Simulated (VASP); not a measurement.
Wanted: the native input for a VASP 6.6.1 run.

```yaml
Task: electric field gradients
Functional: PBE
Potentials_or_basis: VASP PAW PBE potentials, release 64 (Si, N)
Cutoff: 520 eV
k_mesh: 4 × 4 × 10
Occupations: fermi-dirac, width 0.02 eV
Spin: no spin polarisation
Dipole_correction: no
Further_INCAR_settings: ALGO = Normal; EDIFF = 1e-08; NBANDS = 45
```

The structure of Si3N4 lies in POSCAR:

```
Si3N4
1.0
    7.5585000000      0.0000000000      0.0000000000
   -3.7792500000      6.5458530145      0.0000000000
    0.0000000000      0.0000000000      2.8855000000
Si N
6 8
Direct
    0.1739000000      0.7675000000      0.2500000000
    0.4064000000      0.1739000000      0.7500000000
    0.2325000000      0.4064000000      0.2500000000
    0.8261000000      0.2325000000      0.7500000000
    0.5936000000      0.8261000000      0.2500000000
    0.7675000000      0.5936000000      0.7500000000
    0.3302000000      0.0296000000      0.2500000000
    0.3006000000      0.3302000000      0.7500000000
    0.9704000000      0.3006000000      0.2500000000
    0.6698000000      0.9704000000      0.7500000000
    0.6994000000      0.6698000000      0.2500000000
    0.0296000000      0.6994000000      0.7500000000
    0.3333333333      0.6666666667      0.2500000000
    0.6666666667      0.3333333333      0.7500000000
```

One way to write it, as run:

INCAR

```
PREC = Accurate ; ENCUT = 520
EDIFF = 1E-8 ; ISMEAR = -1
SIGMA = 0.02 ; LREAL = False
LASPH = True ; NELM = 80
ALGO = Normal ; ISIF = 2
LWAVE = False ; LCHARG = False
GGA = PE ; LEFG = True
NBANDS = 45
```

KPOINTS

```
regular mesh
0
Gamma
  4 4 10
```

Potentials or basis: VASP PAW PBE potentials, release 64 (Si, N).

Run with:

```bash
$ cat potpaw_PBE.64/Si/POTCAR potpaw_PBE.64/N/POTCAR > POTCAR
$ mpirun -np 1 vasp_std > vasp.out
```

Results of the run:

```yaml
Pressure: 10.4 GPa
Largest_force: 0.056 eV/Å
Band_gap_on_the_k_mesh: 4.42 eV (least direct gap 4.62 eV)
Largest_electric_field_gradient_by_atom: Si +10.0; N -44.7, -44.0 (each value once) V/Å²
```

Caveat: the cell stands under pressure; without QUAD_EFG the Cq values of the log hold for a quadrupole moment of 1 mb, not for the nuclei.

It took 4.6 min on 1 thread of Intel(R) Xeon(R) Platinum 8488C (Sapphire Rapids), on a shared host, peak memory 0.32 GiB.
